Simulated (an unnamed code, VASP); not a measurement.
**Two plane-wave programs on TiO**

```
CELL_PARAMETERS angstrom
2.96872 0.00000 0.00000
0.00000 2.96872 0.00000
0.00000 0.00000 3.63068
ATOMIC_POSITIONS crystal
Ti 0.00000 0.00000 0.00000
O 0.00000 0.00000 0.50000
```

Alike in both runs: task single point; functional PBE; k mesh 9 × 9 × 7; occupations fermi-dirac, width 0.05 eV; no spin polarisation.

|  | VASP | unnamed code |
| --- | --- | --- |
| version | VASP 6.6.1 | unnamed code |
| potentials or method | VASP PAW PBE potentials, release 64 (Ti_sv, O) | unnamed-code PAW |
| plane-wave cutoff (eV) | 600 | 420 |
| valence electrons in the cell | 18 | 18 |

```csv
,VASP,unnamed code,unnamed code less VASP
gap on the k mesh at the Fermi level (eV),none,none,-
pressure (GPa),5.7,5.6,-0.10
"traceless stress, the component that is largest in VASP (GPa)",8.49,7.74,-0.755
```

A gap of «none» marks a metal or a gap that the smearing closes. The functional is the same, so the differences come from potentials, cutoffs and numerics.

Cost of the runs:

- unnamed code: 1.4 s of wall time on 2 threads of an Intel Xeon Platinum 8259CL (Skylake/Cascade Lake), started by `dft run input.yaml --threads 2 --pin off --max-ram 5632MiB --backend cpu --events-out ev --progress --plain --runs-dir out`.

Each time is that of a single run on a shared host, so it is rough. A time includes anything else that the run computed. The unnamed code was a development build. These times show the scale of the cost.
